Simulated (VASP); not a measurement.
# TiRuN2 (P4/mmm) in VASP: single point with PBE

Aim: the single point of TiRuN2 with PBE.

Everything below comes from runs of VASP 6.6.1. Logs are shortened: lines on timing, memory, paths and dates and some standing lists are left out, and cuts for length are marked.

## 1. The cell of the first run

The structure is tetragonal, space group P4/mmm (No. 123). Conventional cell: a = 2.661 Å, b = 2.661 Å, c = 5.282 Å, α = 90.00°, β = 90.00°, γ = 90.00°. Within 3.0 Å of Ti (site symmetry 4/mmm) lie 8 N at 2.29 Å and 2 Ru at 2.64 Å and 4 Ti at 2.66 Å. Within 3.1 Å of Ru (site symmetry 4/mmm) lie 8 N at 2.31 Å and 2 Ti at 2.64 Å and 4 Ru at 2.66 Å. Within 3.0 Å of N (site symmetry 4mm) lie 4 Ti at 2.29 Å and 4 Ru at 2.31 Å and 6 N at 2.61 to 2.68 Å.

The cell was generated, and may not be a known phase.

## 2. Single point, PBE, collinear spin, ferromagnetic start

The input, INCAR:

```
SYSTEM = TiRuN2
PREC = Accurate ; ENCUT = 600
EDIFF = 1E-6 ; ISMEAR = 0
SIGMA = 0.15 ; LREAL = .FALSE.
LASPH = .TRUE. ; NELM = 200
ALGO = Normal ; ISIF = 2
LWAVE = .FALSE. ; LCHARG = .FALSE.
ISPIN = 2 ; MAGMOM = 1 1 0 0
LORBIT = 11 ; LMAXMIX = 4
GGA = PE ; NBANDS = 30
GGA_COMPAT = .FALSE.
```

The input, KPOINTS:

```
Automatic mesh
0
G
  5 5 3
  0 0 0
```

The input, POSCAR:

```
TiRuN2
1.0
    2.6609644399      0.0000000000      0.0000000000
    0.0000000000      2.6609644399      0.0000000000
    0.0000000000      0.0000000000      5.2824079061
Ti Ru N
1 1 2
Direct
    0.0000000000      0.0000000000      0.5000000000
    0.0000000000      0.0000000000      0.0000000000
    0.5000000000      0.5000000000      0.2532964621
    0.5000000000      0.5000000000      0.7467035379
```

Potentials or basis: VASP PAW PBE potentials, release 64 (Ti_sv, Ru_pv, N).

Started as:

```
$ cat potpaw_PBE.64/Ti_sv/POTCAR potpaw_PBE.64/Ru_pv/POTCAR potpaw_PBE.64/N/POTCAR > POTCAR
$ mpirun -np 1 vasp_std > vasp.out
```

OUTCAR:

```text
SYSTEM = TiRuN2
   PREC = Accurate
   ENCUT = 600
   EDIFF = 1E-6
   ISMEAR = 0
   LREAL = .FALSE.
   LASPH = .TRUE.
   NELM = 200
   ISIF = 2
   ISPIN = 2
   LORBIT = 11
   GGA = PE

 ion  position               nearest neighbor table
   1  0.000  0.000  0.500-   3 2.29   4 2.29   3 2.29   4 2.29   3 2.29   4 2.29   3 2.29   4 2.29
                             2 2.64   2 2.64
   2  0.000  0.000  0.000-   3 2.31   4 2.31   3 2.31   4 2.31   3 2.31   4 2.31   3 2.31   4 2.31
                             1 2.64   1 2.64
   3  0.500  0.500  0.253-   1 2.29   1 2.29   1 2.29   1 2.29   2 2.31   2 2.31   2 2.31   2 2.31

   4  0.500  0.500  0.747-   1 2.29   1 2.29   1 2.29   1 2.29   2 2.31   2 2.31   2 2.31   2 2.31

  LATTYP: Found a simple tetragonal cell.
 ALAT       =     2.6609644399
 C/A-ratio  =     1.9851478760

  Lattice vectors:

 A1 = (   2.6609644399,   0.0000000000,   0.0000000000)
 A2 = (   0.0000000000,   2.6609644399,   0.0000000000)
 A3 = (   0.0000000000,   0.0000000000,   5.2824079061)

Analysis of symmetry for initial positions (statically):
=====================================================================
 Subroutine PRICEL returns:
 Original cell was already a primitive cell.

 Routine SETGRP: Setting up the symmetry group for a
 simple tetragonal supercell.

 Subroutine GETGRP returns: Found 16 space group operations
 (whereof 16 operations were pure point group operations)
 out of a pool of 16 trial point group operations.

The static configuration has the point symmetry D_4h.

Analysis of symmetry for dynamics (positions and initial velocities):
=====================================================================
 Subroutine PRICEL returns:
 Original cell was already a primitive cell.

 Routine SETGRP: Setting up the symmetry group for a
 simple tetragonal supercell.

 Subroutine GETGRP returns: Found 16 space group operations
 (whereof 16 operations were pure point group operations)
 out of a pool of 16 trial point group operations.

The dynamic configuration has the point symmetry D_4h.

Analysis of structural, dynamic, and magnetic symmetry:
=====================================================================
 Subroutine PRICEL returns:
 Original cell was already a primitive cell.

 Routine SETGRP: Setting up the symmetry group for a
 simple tetragonal supercell.

 Subroutine GETGRP returns: Found 16 space group operations
 (whereof 16 operations were pure point group operations)
 out of a pool of 16 trial point group operations.

The overall configuration has the point symmetry D_4h.

 Subroutine INISYM returns: Found 16 space group operations
 (whereof 16 operations are pure point group operations),
 and found     1 'primitive' translations

----------------------------------------------------------------------------------------

                                     Primitive cell

  volume of cell :      37.4033

  direct lattice vectors                    reciprocal lattice vectors
     2.660964440  0.000000000  0.000000000     0.375803594  0.000000000  0.000000000
     0.000000000  2.660964440  0.000000000     0.000000000  0.375803594  0.000000000
     0.000000000  0.000000000  5.282407906     0.000000000  0.000000000  0.189307607

  length of vectors
     2.660964440  2.660964440  5.282407906     0.375803594  0.375803594  0.189307607

  position of ions in fractional coordinates (direct lattice)
     0.000000000  0.000000000  0.500000000
     0.000000000  0.000000000  0.000000000
     0.500000000  0.500000000  0.253296462
     0.500000000  0.500000000  0.746703538

  ion indices of the primitive-cell ions
   primitive index   ion index
                 1           1
                 2           2
                 3           3
                 4           4

----------------------------------------------------------------------------------------

 KPOINTS: Automatic mesh

Automatic generation of k-mesh.
 Grid dimensions read from file:
 generate k-points for:    5    5    3

 Generating k-lattice:

  Cartesian coordinates                     Fractional coordinates (reciprocal lattice)
     0.075160719  0.000000000  0.000000000     0.200000000  0.000000000  0.000000000
     0.000000000  0.075160719  0.000000000     0.000000000  0.200000000  0.000000000
     0.000000000  0.000000000  0.063102536     0.000000000  0.000000000  0.333333333

  Length of vectors
     0.075160719  0.075160719  0.063102536

  Shift w.r.t. Gamma in fractional coordinates (k-lattice)
     0.000000000  0.000000000  0.000000000

 Subroutine IBZKPT returns following result:
 ===========================================

 Found     12 irreducible k-points:

 Following reciprocal coordinates:
            Coordinates               Weight
  0.000000  0.000000  0.000000      1.000000
  0.200000  0.000000  0.000000      4.000000
  0.400000  0.000000  0.000000      4.000000
  0.200000  0.200000  0.000000      4.000000
  0.400000  0.200000  0.000000      8.000000
  0.400000  0.400000  0.000000      4.000000
  0.000000  0.000000  0.333333      2.000000
  0.200000  0.000000  0.333333      8.000000
  0.400000  0.000000  0.333333      8.000000
  0.200000  0.200000  0.333333      8.000000
  0.400000  0.200000  0.333333     16.000000
  0.400000  0.400000  0.333333      8.000000
   k-points           NKPTS =     12   k-points in BZ     NKDIM =     12   number of bands    NBANDS=     30
   number of dos      NEDOS =    301   number of ions     NIONS =      4
   total plane-waves  NPLWV =  24192
   dimension x,y,z NGX =    24 NGY =   24 NGZ =   42
   dimension x,y,z NGXF=    48 NGYF=   48 NGZF=   84
   ions per type =               1   1   2
   NGX,Y,Z   is equivalent  to a cutoff of  14.99, 14.99, 13.22 a.u.
   NGXF,Y,Z  is equivalent  to a cutoff of  29.99, 29.99, 26.44 a.u.
 SYSTEM =  TiRuN2
   PREC   = accura    normal or accurate (medium, high low for compatibility)
   ISTART =      0    job   : 0-new  1-cont  2-samecut
   ICHARG =      2    charge: 1-file 2-atom 10-const
   ISPIN  =      2    spin polarized calculation?
   LNONCOLLINEAR =      F non collinear calculations
   LSORBIT =      F    spin-orbit coupling
   LASPH  =      T    aspherical Exc in radial PAW
   ENCUT  =  600.0 eV  44.10 Ry    6.64 a.u.   5.31  5.31 10.55*2*pi/ulx,y,z
   NELM   =    200;   NELMIN=  2; NELMDL= -5     # of ELM steps
   EDIFF  = 0.1E-05   stopping-criterion for ELM
   LREAL  =      F    real-space projection
   EDIFFG = 0.1E-04   stopping-criterion for IOM
   NSW    =      0    number of steps for IOM
   IBRION =     -1    ionic relax: 0-MD 1-quasi-New 2-CG
   NFREE  =      0    steps in history (QN), initial steepest desc. (CG)
   ISIF   =      2    stress and relaxation
   ISYM   =      2    0-nonsym 1-usesym 2-fastsym
   POTIM  = 0.5000    time-step for ionic-motion
   TEBEG  =    0.0;   TEEND  =   0.0 temperature during run
   PSTRESS=    0.0 pullay stress
   NELECT =      36.0000    total number of electrons
   NUPDOWN=      -1.0000    fix difference up-down
   EMIN   =  10.00;   EMAX   =-10.00  energy-range for DOS
   EFERMI =   0.00;   METHOD = LEGACY
   ISMEAR =     0;   SIGMA  =   0.15  broadening in eV -4-tet -1-fermi 0-gaus
   EFERMI_NEDOS =   21; number of points for ismear=-14 and -15
   IALGO  =     38    algorithm
   IMIX   =      4    mixing-type and parameters
     AMIX     =   0.40;   BMIX     =  1.00
     AMIX_MAG =   1.60;   BMIX_MAG =  1.00
  volume/ion in A,a.u.               =       9.35        63.10
  Fermi-wavevector in a.u.,A,eV,Ry     =   1.616363  3.054484 35.546992  2.612630
  Thomas-Fermi vector in A             =   2.710962
   LORBIT       =     11    0 simple, 1 ext, 2 COOP (PROOUT), +10 PAW based schemes
   GGA     = PE    functional components
   LHFCALC =     F    Hartree Fock is set to
   AEXX    =    0.0000 exact exchange contribution
   IVDW    =     0    specifies the selected vdW correction
   LEPSILON=     F    determine dielectric tensor
   LRPA    =     F    only Hartree local field effects (RPA)
 spin polarized calculation
 Gauss-broadening in eV      SIGMA  =   0.15
  energy-cutoff  :      600.00
  volume of cell :       37.40
 maximum number of plane-waves:      1265
 NGX is ok and might be reduce to    24
   NGX = 11   NGY = 11   NGZ = 21

 number of electron      35.9999993 magnetization       0.0011204

 Free energy of the ion-electron system (eV)
  ---------------------------------------------------
  ext. energy  EPLUGINS =         0.00000000
  ---------------------------------------------------
  free energy    TOTEN  =       -32.89019282 eV

  energy without entropy =      -32.85564024  energy(sigma->0) =      -32.87291653

 E-fermi :  11.9817     XC(G=0): -13.7328

 val. band max:       11.9461273356   @ k =   0.4000   0.4000   0.3333
 cond. band min:      12.0111159677   @ k =   0.4000   0.0000   0.0000
 fundamental gap:      0.0649886321
 Fermi energy:        11.9816933040

 spin component 1

 k-point     1 :       0.0000    0.0000    0.0000
  band No.  band energies     occupation
      1     -45.1699      1.00000
      2     -31.6984      1.00000
      3     -31.5305      1.00000
      4     -31.5305      1.00000
      5     -21.6075      1.00000
      6     -20.9614      1.00000
[... 385 lines left out ...]
     29      23.2648      0.00000
     30      23.5357      0.00000
 Fermi energy:        11.9816933040

 spin component 2

 k-point     1 :       0.0000    0.0000    0.0000
  band No.  band energies     occupation
      1     -45.1698      1.00000
      2     -31.6979      1.00000
      3     -31.5298      1.00000
      4     -31.5298      1.00000
      5     -21.6074      1.00000
      6     -20.9613      1.00000
[... 385 lines left out ...]
     29      23.2650      0.00000
     30      23.5359      0.00000

------------------------ aborting loop because EDIFF is reached ----------------------------------------

  FORCE on cell =-STRESS in cart. coord.  units (eV):
  Direction    XX          YY          ZZ          XY          YZ          ZX
  --------------------------------------------------------------------------------------
  -------------------------------------------------------------------------------------
  Total        0.0483342      0.0483342     -0.1030492      0.0000000      0.0000000     -0.0000000
  in kB        2.0704021      2.0704021     -4.4141319      0.0000000      0.0000000     -0.0000000
  external PRESSURE =      -0.0911092 kB  Pullay stress =       0.0000000 kB

 VOLUME and BASIS-vectors are now :
 -----------------------------------------------------------------------------
  energy-cutoff  :      600.00
  volume of cell :       37.40
      direct lattice vectors                 reciprocal lattice vectors
     2.660964440  0.000000000  0.000000000     0.375803594  0.000000000  0.000000000
     0.000000000  2.660964440  0.000000000     0.000000000  0.375803594  0.000000000
     0.000000000  0.000000000  5.282407906     0.000000000  0.000000000  0.189307607

 POSITION                                       TOTAL-FORCE (eV/Angst)
 -----------------------------------------------------------------------------------
      0.00000      0.00000      2.64120         0.000000      0.000000      0.000000
      0.00000      0.00000      0.00000         0.000000      0.000000      0.000000
      1.33048      1.33048      1.33802        -0.000000     -0.000000      0.047179
      1.33048      1.33048      3.94439         0.000000     -0.000000     -0.047179
 -----------------------------------------------------------------------------------
    total drift:                                0.000000     -0.000000      0.000000

  FREE ENERGIE OF THE ION-ELECTRON SYSTEM (eV)
  ---------------------------------------------------
  free  energy   TOTEN  =       -32.8901928181 eV

  energy  without entropy=      -32.8556402397  energy(sigma->0) =      -32.87291653

 total charge

# of ion       s       p       d       tot
------------------------------------------
    1        2.184   6.168   2.039  10.391
    2        0.298   6.259   6.002  12.559
    3        1.263   2.336   0.000   3.599
    4        1.263   2.336   0.000   3.599
--------------------------------------------------
tot          5.008  17.098   8.042  30.148

 magnetization (x)

# of ion       s       p       d       tot
------------------------------------------
    1        0.000   0.000   0.000   0.000
    2        0.000   0.000   0.001   0.001
    3        0.000   0.000   0.000   0.000
    4        0.000   0.000   0.000   0.000
--------------------------------------------------
tot          0.000   0.000   0.001   0.001
```

Wall time 42 s (1 thread of Intel Xeon (Emerald Rapids), shared host); peak memory 0.19 GiB.

Results:

| Item | Value |
| --- | --- |
| Free energy | -32.8902 eV |
| Pressure | 0.0 GPa |
| Largest force | 0.047 eV/Å |
| Band gap on the k mesh | zero (filled and empty bands overlap) |
| Net moment | 0.00 μB per cell |
| Valence electrons inside the program's atomic spheres | Ti 10.39; Ru 12.56; N 3.60 |

Forces in eV/Å, atoms in the order of the input:
```
Ti   0.000  0.000  0.000
Ru   0.000  0.000  0.000
N    0.000  0.000  0.047
N    0.000  0.000 -0.047
```

Caveat: the k points lie up to 0.47 Å⁻¹ apart, too coarse for converged energies and pressures of a metal; an empty level that is flat over the whole mesh can mark a ghost state of the potentials, or a narrow d or f band.

The gap in the log of VASP goes by the Fermi energy; the results here count the filled bands.